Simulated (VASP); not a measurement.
A run of VASP 6.6.1 is set up as follows.

The input INCAR:

```
SYSTEM = Sn3GeP
ALGO = Normal ; EDIFF = 1E-6
ENCUT = 500 ; GGA = PE
GGA_COMPAT = .FALSE. ; ISIF = 2
ISMEAR = 0 ; LASPH = .TRUE.
LCHARG = .FALSE. ; LREAL = .FALSE.
LWAVE = .FALSE. ; NBANDS = 38
NELM = 120 ; PREC = Accurate
SIGMA = 0.2
```

Contents of KPOINTS:

```
k-points
0
G
  4 4 3
  0 0 0
```

File POSCAR:

```
Sn3GeP
1.0
    5.0054616968      0.0000000000      0.0000000000
    0.0000000000      5.0054616968      0.0000000000
    0.0000000000      0.0000000000      6.1903176557
Sn Ge P
3 1 1
Direct
    0.0000000000      0.5000000000      0.4129328340
    0.5000000000      0.0000000000      0.4129328340
    0.5000000000      0.5000000000      0.0850861950
    0.5000000000      0.5000000000      0.6383025372
    0.0000000000      0.0000000000      0.2233456198
```

Potentials or basis: VASP PAW PBE potentials, release 64 (Sn_d, Ge_d, P).

Command:

```console
$ cat potpaw_PBE.64/Sn_d/POTCAR potpaw_PBE.64/Ge_d/POTCAR potpaw_PBE.64/P/POTCAR > POTCAR
$ mpirun -np 1 vasp_std > vasp.out
```

**Question.** What does it give for the band gap on the k mesh?

**Answer.** Zero (an odd number of electrons rules out a gap without spin polarisation).

**Question.** Estimate the pressure.

**Answer.** 0.1 GPa.

Forces on the atoms (eV/Å):
```
Sn   0.000  0.000 -0.012
Sn   0.000  0.000 -0.012
Sn   0.000  0.000  0.017
Ge   0.000  0.000 -0.006
P    0.000  0.000  0.013
```

Caveat: spin-orbit coupling is left out, which moves the levels of the heavy elements.

Cost: the PBE single point behind this (5 atoms in its input) took 52 s of wall time on one MPI rank of Intel Xeon (Emerald Rapids). The host was shared with other jobs, which can slow a run.
